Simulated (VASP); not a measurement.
# Ga2O3 (C2/m) in VASP: single point with PBE

Aim: the single point of Ga2O3 with PBE.

Everything below comes from runs of VASP 6.6.1. Logs are shortened: lines on timing, memory, paths and dates and some standing lists are left out, and cuts for length are marked.

**1. The cell of the first run**

Symmetry: C2/m, No. 12, monoclinic system. The conventional cell has a = 12.456 Å, b = 3.083 Å, c = 5.877 Å, α = 90.00°, β = 103.70°, γ = 90.00°. Within 2.6 Å of Ga (site symmetry m) lie 6 O at 1.97 to 2.11 Å. Within 2.5 Å of Ga (site symmetry m) lie 4 O at 1.86 to 1.90 Å. O (site symmetry m) has 3 Ga at 1.86 to 1.97 Å within 2.5 Å. Within 2.5 Å of O (site symmetry m) lie 4 Ga at 1.90 to 2.11 Å. O (site symmetry m) has 3 Ga at 1.86 to 1.97 Å within 2.5 Å.

**2. Single point, PBE**

Contents of INCAR:

```
ALGO = Normal ; EDIFF = 1E-6
ENCUT = 600 ; GGA = PE
GGA_COMPAT = F ; ISIF = 2
ISMEAR = -1 ; LASPH = T
LCHARG = F ; LREAL = F
LWAVE = F ; NBANDS = 153
NELM = 120 ; PREC = Accurate
SIGMA = 0.01
```

Contents of KPOINTS:

```
Automatic mesh
0
Gamma
  1 1 1
  0.25 0.25 0.25
```

Contents of POSCAR:

```
Ga2O3
1.0
    0.0000000000      9.2496621800      0.0000000000
   -1.3977182400      0.0000000000      5.7085775500
    6.2279771500     -1.5416103600      0.0067278600
Ga O
12 18
Direct
    0.1138363533      0.6858077300      0.6830181200
    0.2194969800      0.3141922700      0.3169818800
    0.3033638267      0.2052623200      0.8201829700
    0.0299695067      0.7947376800      0.1798170300
    0.4471696867      0.6858077300      0.6830181200
    0.5528303133      0.3141922700      0.3169818800
    0.6366971600      0.2052623200      0.8201829700
    0.3633028400      0.7947376800      0.1798170300
    0.7805030200      0.6858077300      0.6830181200
    0.8861636467      0.3141922700      0.3169818800
    0.9700304933      0.2052623200      0.8201829700
    0.6966361733      0.7947376800      0.1798170300
    0.1680000267      0.7433109700      0.0080001600
    0.1653333067      0.2566890300      0.9919998400
    0.2754358967      0.4356700600      0.6526153800
    0.0578974367      0.5643299400      0.3473846200
    0.0544983700      0.1091575800      0.3269902200
    0.2788349633      0.8908424200      0.6730097800
    0.5013333600      0.7433109700      0.0080001600
    0.4986666400      0.2566890300      0.9919998400
    0.6087692300      0.4356700600      0.6526153800
    0.3912307700      0.5643299400      0.3473846200
    0.3878317033      0.1091575800      0.3269902200
    0.6121682967      0.8908424200      0.6730097800
    0.8346666933      0.7433109700      0.0080001600
    0.8319999733      0.2566890300      0.9919998400
    0.9421025633      0.4356700600      0.6526153800
    0.7245641033      0.5643299400      0.3473846200
    0.7211650367      0.1091575800      0.3269902200
    0.9455016300      0.8908424200      0.6730097800
```

Potentials or basis: VASP PAW PBE potentials, release 64 (Ga_d, O).

The run is started by

```sh
$ cat potpaw_PBE.64/Ga_d/POTCAR potpaw_PBE.64/O/POTCAR > POTCAR
$ mpirun -np 1 vasp_std > vasp.out
```

OUTCAR:

```text
EDIFF = 1E-6
   ENCUT = 600
   GGA = PE
   ISIF = 2
   ISMEAR = -1
   LASPH = T
   LREAL = F
   NELM = 120
   PREC = Accurate

 ion  position               nearest neighbor table
   1  0.114  0.686  0.683-  30 1.97  18 1.97  13 1.97  16 2.04  27 2.11  15 2.11
   2  0.219  0.314  0.317-  23 1.97  17 1.97  14 1.97  15 2.04  16 2.11  22 2.11
   3  0.303  0.205  0.820-  18 1.86  14 1.86  20 1.86  15 1.90
   4  0.030  0.795  0.180-  17 1.86  13 1.86  25 1.86  16 1.90
   5  0.447  0.686  0.683-  24 1.97  18 1.97  19 1.97  22 2.04  21 2.11  15 2.11
   6  0.553  0.314  0.317-  23 1.97  29 1.97  20 1.97  21 2.04  22 2.11  28 2.11
   7  0.637  0.205  0.820-  24 1.86  20 1.86  26 1.86  21 1.90
   8  0.363  0.795  0.180-  23 1.86  19 1.86  13 1.86  22 1.90
   9  0.781  0.686  0.683-  24 1.97  30 1.97  25 1.97  28 2.04  27 2.11  21 2.11
  10  0.886  0.314  0.317-  17 1.97  29 1.97  26 1.97  27 2.04  16 2.11  28 2.11
  11  0.970  0.205  0.820-  30 1.86  26 1.86  14 1.86  27 1.90
  12  0.697  0.795  0.180-  29 1.86  25 1.86  19 1.86  28 1.90
  13  0.168  0.743  0.008-   4 1.86   8 1.86   1 1.97
  14  0.165  0.257  0.992-   3 1.86  11 1.86   2 1.97
  15  0.275  0.436  0.653-   3 1.90   2 2.04   5 2.11   1 2.11
  16  0.058  0.564  0.347-   4 1.90   1 2.04   2 2.11  10 2.11
  17  0.054  0.109  0.327-   4 1.86  10 1.97   2 1.97
  18  0.279  0.891  0.673-   3 1.86   1 1.97   5 1.97
  19  0.501  0.743  0.008-   8 1.86  12 1.86   5 1.97
  20  0.499  0.257  0.992-   7 1.86   3 1.86   6 1.97
  21  0.609  0.436  0.653-   7 1.90   6 2.04   5 2.11   9 2.11
  22  0.391  0.564  0.347-   8 1.90   5 2.04   6 2.11   2 2.11
  23  0.388  0.109  0.327-   8 1.86   2 1.97   6 1.97
  24  0.612  0.891  0.673-   7 1.86   9 1.97   5 1.97
  25  0.835  0.743  0.008-  12 1.86   4 1.86   9 1.97
  26  0.832  0.257  0.992-  11 1.86   7 1.86  10 1.97
  27  0.942  0.436  0.653-  11 1.90  10 2.04   9 2.11   1 2.11
  28  0.725  0.564  0.347-  12 1.90   9 2.04   6 2.11  10 2.11
  29  0.721  0.109  0.327-  12 1.86  10 1.97   6 1.97
  30  0.946  0.891  0.673-  11 1.86   1 1.97   9 1.97

  LATTYP: Found a triclinic cell.
 ALAT       =     5.8771994966
 B/A-ratio  =     1.6412011407
 C/A-ratio  =     2.7541529852
 COS(alpha) =     0.0064926560
 COS(beta)  =     0.5439765005
 COS(gamma) =     0.7621873503

  Lattice vectors:

 A1 = (   1.3977182400,   0.0000000000,  -5.7085775500)
 A2 = (   7.6256953900,  -1.5416103600,  -5.7018496900)
 A3 = (  -9.6605178200,  -6.1664414600, -11.4306108200)

Analysis of symmetry for initial positions (statically):
=====================================================================
 Subroutine PRICEL returns following result:

  LATTYP: Found a base centered monoclinic cell.
 ALAT       =    12.4559615679
 B/A-ratio  =     0.2475297238
 C/A-ratio  =     0.4718382812
 COS(beta)  =    -0.2367710433

  Lattice vectors:

 A1 = (   6.2279771500,  -1.5416103600,   0.0067278600)
 A2 = (   6.2279771500,   1.5416103664,   0.0067278600)
 A3 = (  -1.3977182400,   0.0000000000,   5.7085775500)

   3 primitive cells build up your supercell.

 Routine SETGRP: Setting up the symmetry group for a
 triclinic supercell.

 Subroutine GETGRP returns: Found  2 space group operations
 (whereof  2 operations were pure point group operations)
 out of a pool of  2 trial point group operations.

The static configuration has the point symmetry S_2 .

Analysis of symmetry for dynamics (positions and initial velocities):
=====================================================================
 Subroutine PRICEL returns following result:

  LATTYP: Found a base centered monoclinic cell.
 ALAT       =    12.4559615679
 B/A-ratio  =     0.2475297238
 C/A-ratio  =     0.4718382812
 COS(beta)  =    -0.2367710433

  Lattice vectors:

 A1 = (   6.2279771500,  -1.5416103600,   0.0067278600)
 A2 = (   6.2279771500,   1.5416103664,   0.0067278600)
 A3 = (  -1.3977182400,   0.0000000000,   5.7085775500)

   3 primitive cells build up your supercell.

 Routine SETGRP: Setting up the symmetry group for a
 triclinic supercell.

 Subroutine GETGRP returns: Found  2 space group operations
 (whereof  2 operations were pure point group operations)
 out of a pool of  2 trial point group operations.

The dynamic configuration has the point symmetry S_2 .

 Subroutine INISYM returns: Found  2 space group operations
 (whereof  2 operations are pure point group operations),
 and found     3 'primitive' translations

----------------------------------------------------------------------------------------

                                     Primitive cell

  volume of cell :     109.6464

  direct lattice vectors                    reciprocal lattice vectors
     6.227977150 -1.541610360  0.006727860     0.080261660 -0.324336169  0.019651688
     6.227977150  1.541610366  0.006727860     0.080261660  0.324336169  0.019651688
    -1.397718240  0.000000000  5.708577550    -0.000189185  0.000000000  0.175128666

  length of vectors
     6.415941641  6.415941643  5.877199497     0.334696988  0.334696988  0.175128768

  position of ions in fractional coordinates (direct lattice)
     0.341509060  0.341509060  0.685807730
     0.658490940  0.658490940  0.314192270
     0.910091490  0.910091480  0.205262320
     0.089908510  0.089908520  0.794737680
     0.504000080  0.504000080  0.743310970
     0.495999920  0.495999920  0.256689030
     0.826307690  0.826307690  0.435670060
     0.173692310  0.173692310  0.564329940
     0.163495110  0.163495110  0.109157580
     0.836504890  0.836504890  0.890842420

  ion indices of the primitive-cell ions
   primitive index   ion index
                 1           1
                 2           2
                 3          11
                 4           4
                 5          13
                 6          14
                 7          15
                 8          16
                 9          17
                10          18

----------------------------------------------------------------------------------------

 KPOINTS: Automatic mesh

Automatic generation of k-mesh.
 Grid dimensions read from file:
 generate k-points for:    1    1    1

 Generating k-lattice:

  Cartesian coordinates                     Fractional coordinates (reciprocal lattice)
     0.026753887  0.108112056  0.006550563     1.000000000  0.000000000  0.000000000
    -0.000189185  0.000000000  0.175128666     0.000000000  1.000000000  0.000000000
     0.160523321  0.000000000  0.039303377     0.000000000 -0.000000000  1.000000000

  Length of vectors
     0.111565663  0.175128768  0.165264914

  Shift w.r.t. Gamma in fractional coordinates (k-lattice)
     0.250000000  0.250000000  0.250000000

 Subroutine IBZKPT returns following result:
 ===========================================

 Found      1 irreducible k-points:

 Following reciprocal coordinates:
            Coordinates               Weight
  0.250000  0.250000  0.250000      2.000000
   k-points           NKPTS =      1   k-points in BZ     NKDIM =      1   number of bands    NBANDS=    153
   number of dos      NEDOS =    301   number of ions     NIONS =     30
   total plane-waves  NPLWV = 207360
   dimension x,y,z NGX =    80 NGY =   48 NGZ =   54
   dimension x,y,z NGXF=   160 NGYF=   96 NGZF=  108
   ions per type =              12  18
   NGX,Y,Z   is equivalent  to a cutoff of  14.38, 13.58, 13.99 a.u.
   NGXF,Y,Z  is equivalent  to a cutoff of  28.76, 27.16, 27.98 a.u.
 SYSTEM =  unknown system
   PREC   = accura    normal or accurate (medium, high low for compatibility)
   ISTART =      0    job   : 0-new  1-cont  2-samecut
   ICHARG =      2    charge: 1-file 2-atom 10-const
   ISPIN  =      1    spin polarized calculation?
   LNONCOLLINEAR =      F non collinear calculations
   LSORBIT =      F    spin-orbit coupling
   LASPH  =      T    aspherical Exc in radial PAW
   ENCUT  =  600.0 eV  44.10 Ry    6.64 a.u.  18.47 11.74 12.81*2*pi/ulx,y,z
   NELM   =    120;   NELMIN=  2; NELMDL= -5     # of ELM steps
   EDIFF  = 0.1E-05   stopping-criterion for ELM
   LREAL  =      F    real-space projection
   EDIFFG = 0.1E-04   stopping-criterion for IOM
   NSW    =      0    number of steps for IOM
   IBRION =     -1    ionic relax: 0-MD 1-quasi-New 2-CG
   NFREE  =      0    steps in history (QN), initial steepest desc. (CG)
   ISIF   =      2    stress and relaxation
   ISYM   =      2    0-nonsym 1-usesym 2-fastsym
   POTIM  = 0.5000    time-step for ionic-motion
   TEBEG  =    0.0;   TEEND  =   0.0 temperature during run
   PSTRESS=    0.0 pullay stress
   NELECT =     264.0000    total number of electrons
   NUPDOWN=      -1.0000    fix difference up-down
   EMIN   =  10.00;   EMAX   =-10.00  energy-range for DOS
   EFERMI =   0.00;   METHOD = LEGACY
   ISMEAR =    -1;   SIGMA  =   0.01  broadening in eV -4-tet -1-fermi 0-gaus
   EFERMI_NEDOS =   21; number of points for ismear=-14 and -15
   IALGO  =     38    algorithm
   IMIX   =      4    mixing-type and parameters
     AMIX     =   0.40;   BMIX     =  1.00
     AMIX_MAG =   1.60;   BMIX_MAG =  1.00
  volume/ion in A,a.u.               =      10.96        73.99
  Fermi-wavevector in a.u.,A,eV,Ry     =   1.521380  2.874991 31.491989  2.314596
  Thomas-Fermi vector in A             =   2.630103
   LORBIT       =      0    0 simple, 1 ext, 2 COOP (PROOUT), +10 PAW based schemes
   GGA     = PE    functional components
   LHFCALC =     F    Hartree Fock is set to
   AEXX    =    0.0000 exact exchange contribution
   IVDW    =     0    specifies the selected vdW correction
   LEPSILON=     F    determine dielectric tensor
   LRPA    =     F    only Hartree local field effects (RPA)
 non-spin polarized calculation
  energy-cutoff  :      600.00
  volume of cell :      328.94
 maximum number of plane-waves:     10980
 NGX is ok and might be reduce to    80

 number of electron     264.0000006 magnetization

 Free energy of the ion-electron system (eV)
  ---------------------------------------------------
  ext. energy  EPLUGINS =         0.00000000
  ---------------------------------------------------
  free energy    TOTEN  =      -179.21926448 eV

  energy without entropy =     -179.21926448  energy(sigma->0) =     -179.21926448

 E-fermi :   3.6227     XC(G=0): -11.3738

 val. band max:        3.3475033546   @ k =   0.2500   0.2500   0.2500
 cond. band min:       7.5411384317   @ k =   0.2500   0.2500   0.2500
 fundamental gap:      4.1936350771
 Fermi energy:         3.6226787407

 k-point     1 :       0.2500    0.2500    0.2500
  band No.  band energies     occupation
      1     -14.8679      2.00000
      2     -14.6776      2.00000
      3     -14.5150      2.00000
      4     -14.1941      2.00000
      5     -14.1649      2.00000
      6     -14.1187      2.00000
[... 136 lines left out ...]
    143      10.4397      0.00000
    144      11.1225      0.00000
 [bands above 144 left out]

------------------------ aborting loop because EDIFF is reached ----------------------------------------

  FORCE on cell =-STRESS in cart. coord.  units (eV):
  Direction    XX          YY          ZZ          XY          YZ          ZX
  --------------------------------------------------------------------------------------
  -------------------------------------------------------------------------------------
  Total        1.3531493      1.0212361      0.8044367      0.5644073      0.5149402      0.3292870
  in kB        6.5908381      4.9741753      3.9182018      2.7490812      2.5081397      1.6038714
  external PRESSURE =       5.1610717 kB  Pullay stress =       0.0000000 kB

 VOLUME and BASIS-vectors are now :
 -----------------------------------------------------------------------------
  energy-cutoff  :      600.00
  volume of cell :      328.94
      direct lattice vectors                 reciprocal lattice vectors
     0.000000000  9.249662180  0.000000000     0.026753887  0.108112056  0.006550563
    -1.397718240  0.000000000  5.708577550    -0.000189185  0.000000000  0.175128666
     6.227977150 -1.541610360  0.006727860     0.160523321  0.000000000  0.039303377

 POSITION                                       TOTAL-FORCE (eV/Angst)
 -----------------------------------------------------------------------------------
      3.29526      0.00000      3.91958         0.024466     -0.005689      0.005647
      1.53500      1.54161      1.79572        -0.024466      0.005689     -0.005647
      4.82118      1.54161      1.17727        -0.006673      0.005363      0.018622
      0.00908      0.00000      4.53803         0.006673     -0.005363     -0.018622
      3.29526      3.08322      3.91958         0.024466     -0.005689      0.005647
      1.53500      4.62483      1.79572        -0.024466      0.005689     -0.005647
[... 22 lines left out ...]
      1.88392      6.16644      0.62533         0.025387      0.001847      0.024229
      2.94634      7.70805      5.08997        -0.025387     -0.001847     -0.024229
 -----------------------------------------------------------------------------------
    total drift:                                0.000000     -0.000000      0.000000

  FREE ENERGIE OF THE ION-ELECTRON SYSTEM (eV)
  ---------------------------------------------------
  free  energy   TOTEN  =      -179.2192644807 eV

  energy  without entropy=     -179.2192644807  energy(sigma->0) =     -179.21926448
```

Run time: 3.5 min. Hardware: 1 thread of Intel Xeon (Emerald Rapids), shared host; peak memory 0.49 GiB.

Results:

| Item | Value |
| --- | --- |
| Free energy | -179.2193 eV |
| Pressure | 0.5 GPa |
| Largest force | 0.037 eV/Å |

Forces in eV/Å, atoms in the order of the input:
```
Ga   0.024 -0.006  0.006
Ga  -0.024  0.006 -0.006
Ga  -0.007  0.005  0.019
Ga   0.007 -0.005 -0.019
Ga   0.024 -0.006  0.006
Ga  -0.024  0.006 -0.006
Ga  -0.007  0.005  0.019
Ga   0.007 -0.005 -0.019
Ga   0.024 -0.006  0.006
Ga  -0.024  0.006 -0.006
Ga  -0.007  0.005  0.019
Ga   0.007 -0.005 -0.019
O   -0.007 -0.004 -0.006
O    0.007  0.004  0.006
O    0.030  0.006  0.021
O   -0.030 -0.006 -0.021
O    0.025  0.002  0.024
O   -0.025 -0.002 -0.024
O   -0.007 -0.004 -0.006
O    0.007  0.004  0.006
O    0.030  0.006  0.021
O   -0.030 -0.006 -0.021
O    0.025  0.002  0.024
O   -0.025 -0.002 -0.024
O   -0.007 -0.004 -0.006
O    0.007  0.004  0.006
O    0.030  0.006  0.021
O   -0.030 -0.006 -0.021
O    0.025  0.002  0.024
O   -0.025 -0.002 -0.024
```

Levels at points of the mesh, in eV from the Fermi level:
```tsv
k point	band 130	band 131	band 132	band 133	band 134	band 135
(0.25, 0.25, 0.25)	-0.55	-0.42	-0.28	3.92	4.66	5.23
```

Caveat: the k points lie up to 1.10 Å⁻¹ apart, too coarse for converged energies, forces and pressures.
